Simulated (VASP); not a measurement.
# Na in VASP: single point with PBEsol

Aim: the single point of Na with PBEsol.

Program: VASP 6.6.1. These are calculated values, not measurements. Logs are shortened: lines on timing, memory, paths and dates and some standing lists are left out, and cuts for length are marked.

## Step 1: The cell of the first run

The cell holds a sublattice, 2 atoms: a = 5.172 Å, b = 5.172 Å, c = 5.172 Å, α = 60.00°, β = 60.00°, γ = 60.00°.

## Step 2: Single point, PBEsol

The input, INCAR:

```
PREC = Accurate ; ENCUT = 400
EDIFF = 1E-6 ; ISMEAR = 0
SIGMA = 0.1 ; LREAL = F
LASPH = T ; NELM = 120
ALGO = Normal ; ISIF = 2
LWAVE = F ; LCHARG = F
GGA = PS ; NBANDS = 14
GGA_COMPAT = F
```

The input, KPOINTS:

```
Automatic mesh
0
Gamma
  8 8 8
```

The input, POSCAR:

```
Na
1.0
    0.0000000000      3.6570000000      3.6570000000
    3.6570000000      0.0000000000      3.6570000000
    3.6570000000      3.6570000000      0.0000000000
Na
2
Direct
    0.2500000000      0.2500000000      0.2500000000
    0.7500000000      0.7500000000      0.7500000000
```

Potentials or basis: VASP PAW PBE potentials, release 64 (Na_pv).

Command:

```console
cat potpaw_PBE.64/Na_pv/POTCAR > POTCAR
mpirun -np 1 vasp_std > vasp.out
```

OUTCAR:

```text
PREC = Accurate
   ENCUT = 400
   EDIFF = 1E-6
   ISMEAR = 0
   LREAL = F
   LASPH = T
   NELM = 120
   ISIF = 2
   GGA = PS

 ion  position               nearest neighbor table
   1  0.250  0.250  0.250-
   2  0.750  0.750  0.750-

  LATTYP: Found a face centered cubic cell.
 ALAT       =     7.3140000000

  Lattice vectors:

 A1 = (   0.0000000000,   3.6570000000,   3.6570000000)
 A2 = (   3.6570000000,   0.0000000000,   3.6570000000)
 A3 = (   3.6570000000,   3.6570000000,   0.0000000000)

Analysis of symmetry for initial positions (statically):
=====================================================================
 Subroutine PRICEL returns following result:

  LATTYP: Found a simple cubic cell.
 ALAT       =     3.6570000000

  Lattice vectors:

 A1 = (  -3.6570000000,   0.0000000000,   0.0000000000)
 A2 = (   0.0000000000,   0.0000000000,   3.6570000000)
 A3 = (   0.0000000000,   3.6570000000,   0.0000000000)

   2 primitive cells build up your supercell.

 Routine SETGRP: Setting up the symmetry group for a
 face centered cubic supercell.

 Subroutine GETGRP returns: Found 48 space group operations
 (whereof 48 operations were pure point group operations)
 out of a pool of 48 trial point group operations.

The static configuration has the point symmetry O_h .

Analysis of symmetry for dynamics (positions and initial velocities):
=====================================================================
 Subroutine PRICEL returns following result:

  LATTYP: Found a simple cubic cell.
 ALAT       =     3.6570000000

  Lattice vectors:

 A1 = (  -3.6570000000,   0.0000000000,   0.0000000000)
 A2 = (   0.0000000000,   0.0000000000,   3.6570000000)
 A3 = (   0.0000000000,   3.6570000000,   0.0000000000)

   2 primitive cells build up your supercell.

 Routine SETGRP: Setting up the symmetry group for a
 face centered cubic supercell.

 Subroutine GETGRP returns: Found 48 space group operations
 (whereof 48 operations were pure point group operations)
 out of a pool of 48 trial point group operations.

The dynamic configuration has the point symmetry O_h .

 Subroutine INISYM returns: Found 48 space group operations
 (whereof 48 operations are pure point group operations),
 and found     2 'primitive' translations

----------------------------------------------------------------------------------------

                                     Primitive cell

  volume of cell :      48.9074

  direct lattice vectors                    reciprocal lattice vectors
    -3.657000000  0.000000000  0.000000000    -0.273448182  0.000000000  0.000000000
     0.000000000  0.000000000  3.657000000     0.000000000  0.000000000  0.273448182
     0.000000000  3.657000000  0.000000000     0.000000000  0.273448182  0.000000000

  length of vectors
     3.657000000  3.657000000  3.657000000     0.273448182  0.273448182  0.273448182

  position of ions in fractional coordinates (direct lattice)
     0.500000000  0.500000000  0.500000000

  ion indices of the primitive-cell ions
   primitive index   ion index
                 1           1

----------------------------------------------------------------------------------------

 KPOINTS: Automatic mesh

Automatic generation of k-mesh.
 Grid dimensions read from file:
 generate k-points for:    8    8    8

 Generating k-lattice:

  Cartesian coordinates                     Fractional coordinates (reciprocal lattice)
    -0.017090511  0.017090511  0.017090511     0.125000000  0.000000000  0.000000000
     0.017090511 -0.017090511  0.017090511     0.000000000  0.125000000  0.000000000
     0.017090511  0.017090511 -0.017090511     0.000000000  0.000000000  0.125000000

  Length of vectors
     0.029601634  0.029601634  0.029601634

  Shift w.r.t. Gamma in fractional coordinates (k-lattice)
     0.000000000  0.000000000  0.000000000

 Subroutine IBZKPT returns following result:
 ===========================================

 Found     29 irreducible k-points:

 Following reciprocal coordinates:
            Coordinates               Weight
  0.000000  0.000000  0.000000      1.000000
  0.125000  0.000000  0.000000      8.000000
  0.250000  0.000000  0.000000      8.000000
  0.375000  0.000000  0.000000      8.000000
  0.500000  0.000000  0.000000      4.000000
  0.125000  0.125000  0.000000      6.000000
[... 16 lines left out ...]
  0.500000  0.250000  0.125000     48.000000
 -0.375000  0.250000  0.125000     24.000000
 [... further k-points ...]
   k-points           NKPTS =     29   k-points in BZ     NKDIM =     29   number of bands    NBANDS=     14
   number of dos      NEDOS =    301   number of ions     NIONS =      2
   total plane-waves  NPLWV =  46656
   dimension x,y,z NGX =    36 NGY =   36 NGZ =   36
   dimension x,y,z NGXF=    72 NGYF=   72 NGZF=   72
   ions per type =               2
   NGX,Y,Z   is equivalent  to a cutoff of  11.57, 11.57, 11.57 a.u.
   NGXF,Y,Z  is equivalent  to a cutoff of  23.14, 23.14, 23.14 a.u.
 SYSTEM =  unknown system
   PREC   = accura    normal or accurate (medium, high low for compatibility)
   ISTART =      0    job   : 0-new  1-cont  2-samecut
   ICHARG =      2    charge: 1-file 2-atom 10-const
   ISPIN  =      1    spin polarized calculation?
   LNONCOLLINEAR =      F non collinear calculations
   LSORBIT =      F    spin-orbit coupling
   LASPH  =      T    aspherical Exc in radial PAW
   ENCUT  =  400.0 eV  29.40 Ry    5.42 a.u.   8.43  8.43  8.43*2*pi/ulx,y,z
   NELM   =    120;   NELMIN=  2; NELMDL= -5     # of ELM steps
   EDIFF  = 0.1E-05   stopping-criterion for ELM
   LREAL  =      F    real-space projection
   EDIFFG = 0.1E-04   stopping-criterion for IOM
   NSW    =      0    number of steps for IOM
   IBRION =     -1    ionic relax: 0-MD 1-quasi-New 2-CG
   NFREE  =      0    steps in history (QN), initial steepest desc. (CG)
   ISIF   =      2    stress and relaxation
   ISYM   =      2    0-nonsym 1-usesym 2-fastsym
   POTIM  = 0.5000    time-step for ionic-motion
   TEBEG  =    0.0;   TEEND  =   0.0 temperature during run
   PSTRESS=    0.0 pullay stress
   NELECT =      14.0000    total number of electrons
   NUPDOWN=      -1.0000    fix difference up-down
   EMIN   =  10.00;   EMAX   =-10.00  energy-range for DOS
   EFERMI =   0.00;   METHOD = LEGACY
   ISMEAR =     0;   SIGMA  =   0.10  broadening in eV -4-tet -1-fermi 0-gaus
   EFERMI_NEDOS =   21; number of points for ismear=-14 and -15
   IALGO  =     38    algorithm
   IMIX   =      4    mixing-type and parameters
     AMIX     =   0.40;   BMIX     =  1.00
     AMIX_MAG =   1.60;   BMIX_MAG =  1.00
  volume/ion in A,a.u.               =      48.91       330.04
  Fermi-wavevector in a.u.,A,eV,Ry     =   0.856346  1.618259  9.977537  0.733328
  Thomas-Fermi vector in A             =   1.973234
   LORBIT       =      0    0 simple, 1 ext, 2 COOP (PROOUT), +10 PAW based schemes
   GGA     = PS    functional components
   LHFCALC =     F    Hartree Fock is set to
   AEXX    =    0.0000 exact exchange contribution
   IVDW    =     0    specifies the selected vdW correction
   LEPSILON=     F    determine dielectric tensor
   LRPA    =     F    only Hartree local field effects (RPA)
 non-spin polarized calculation
 Gauss-broadening in eV      SIGMA  =   0.10
  energy-cutoff  :      400.00
  volume of cell :       97.81
 maximum number of plane-waves:      1812
 NGX is ok and might be reduce to    36
   NGX = 17   NGY = 17   NGZ = 17

 number of electron      13.9999980 magnetization

 Free energy of the ion-electron system (eV)
  ---------------------------------------------------
  ext. energy  EPLUGINS =         0.00000000
  ---------------------------------------------------
  free energy    TOTEN  =        -2.48991843 eV

  energy without entropy =       -2.48316493  energy(sigma->0) =       -2.48654168

 E-fermi :  -0.4594     XC(G=0):  -5.8092

 val. band max:       -0.5041241561   @ k =   0.5000   0.1250   0.0000
 cond. band min:      -0.3189675850   @ k =   0.5000   0.5000   0.0000
 fundamental gap:      0.1851565711
 Fermi energy:        -0.4594000052

 k-point     1 :       0.0000    0.0000    0.0000
  band No.  band energies     occupation
      1     -25.5340      2.00000
      2     -25.5340      2.00000
      3     -25.5340      2.00000
      4     -25.5159      2.00000
      5     -25.5159      2.00000
      6     -25.5159      2.00000
      7      -3.1152      2.00000
      8       4.6790      0.00000
      9       4.6790      0.00000
     10       4.6790      0.00000
     11       4.9455      0.00000
     12       4.9455      0.00000
     13       4.9455      0.00000
     14       6.0507      0.00000

 k-point     2 :       0.1250    0.0000    0.0000
  band No.  band energies     occupation
      1     -25.5333      2.00000
      2     -25.5333      2.00000
      3     -25.5332      2.00000
      4     -25.5166      2.00000
      5     -25.5166      2.00000
      6     -25.5166      2.00000
      7      -2.9802      2.00000
      8       3.1980      0.00000
      9       4.2657      0.00000
     10       4.2657      0.00000
     11       5.1990      0.00000
     12       5.6051      0.00000
     13       5.6051      0.00000
     14       6.1706      0.00000

 k-point     3 :       0.2500    0.0000    0.0000
  band No.  band energies     occupation
      1     -25.5316      2.00000
      2     -25.5314      2.00000
      3     -25.5314      2.00000
      4     -25.5189      2.00000
      5     -25.5186      2.00000
      6     -25.5186      2.00000
      7      -2.5765      2.00000
      8       1.5936      0.00000
      9       3.9840      0.00000
     10       3.9840      0.00000
     11       5.0519      0.00000
     12       5.2638      0.00000
     13       5.2638      0.00000
     14       6.4995      0.00000
[... 324 lines left out ...]
 k-point    23 :       0.5000    0.2500    0.1250
  band No.  band energies     occupation
      1     -25.5355      2.00000
      2     -25.5310      2.00000
      3     -25.5289      2.00000
      4     -25.5215      2.00000
      5     -25.5195      2.00000
      6     -25.5147      2.00000
      7      -1.5554      2.00000
      8       0.5315      0.00000
      9       1.8838      0.00000
     10       2.5526      0.00000
     11       4.6099      0.00000
     12       5.2699      0.00000
     13       5.8844      0.00000
     14       7.4900      0.00000

 k-point    24 :      -0.3750    0.2500    0.1250
  band No.  band energies     occupation
      1     -25.5340      2.00000
      2     -25.5340      2.00000
      3     -25.5252      2.00000
      4     -25.5252      2.00000
      5     -25.5165      2.00000
      6     -25.5165      2.00000
      7      -0.6349      1.98695
      8      -0.6349      1.98695
      9       2.0931      0.00000
     10       2.0931      0.00000
     11       4.8192      0.00000
     12       4.8192      0.00000
     13       7.2014      0.00000
     14       7.2014      0.00000

 [... further k-points ...]

------------------------ aborting loop because EDIFF is reached ----------------------------------------

  FORCE on cell =-STRESS in cart. coord.  units (eV):
  Direction    XX          YY          ZZ          XY          YZ          ZX
  --------------------------------------------------------------------------------------
  -------------------------------------------------------------------------------------
  Total       -0.6898218     -0.6898218     -0.6898218      0.0000000     -0.0000000      0.0000000
  in kB      -11.2990676    -11.2990676    -11.2990676      0.0000000     -0.0000000      0.0000000
  external PRESSURE =     -11.2990676 kB  Pullay stress =       0.0000000 kB

 VOLUME and BASIS-vectors are now :
 -----------------------------------------------------------------------------
  energy-cutoff  :      400.00
  volume of cell :       97.81
      direct lattice vectors                 reciprocal lattice vectors
     0.000000000  3.657000000  3.657000000    -0.136724091  0.136724091  0.136724091
     3.657000000  0.000000000  3.657000000     0.136724091 -0.136724091  0.136724091
     3.657000000  3.657000000  0.000000000     0.136724091  0.136724091 -0.136724091

 POSITION                                       TOTAL-FORCE (eV/Angst)
 -----------------------------------------------------------------------------------
      1.82850      1.82850      1.82850        -0.000000     -0.000000     -0.000000
      5.48550      5.48550      5.48550         0.000000      0.000000      0.000000
 -----------------------------------------------------------------------------------
    total drift:                                0.000000      0.000000      0.000000

  FREE ENERGIE OF THE ION-ELECTRON SYSTEM (eV)
  ---------------------------------------------------
  free  energy   TOTEN  =        -2.4899184341 eV

  energy  without entropy=       -2.4831649252  energy(sigma->0) =       -2.48654168
```

It took 35 s on 1 thread of Intel Xeon 8259CL, shared host; peak memory 0.19 GiB.

What came out:

| Property | Result |
| --- | --- |
| Free energy | -2.4899 eV |
| Pressure | -1.1 GPa |
| Band gap on the k mesh | zero (band 7 reaches 0.40 eV, above the bottom of band 8 at -0.98 eV) |

Caveat: the PAW data sets were made with another functional, which shifts forces and pressure a little.
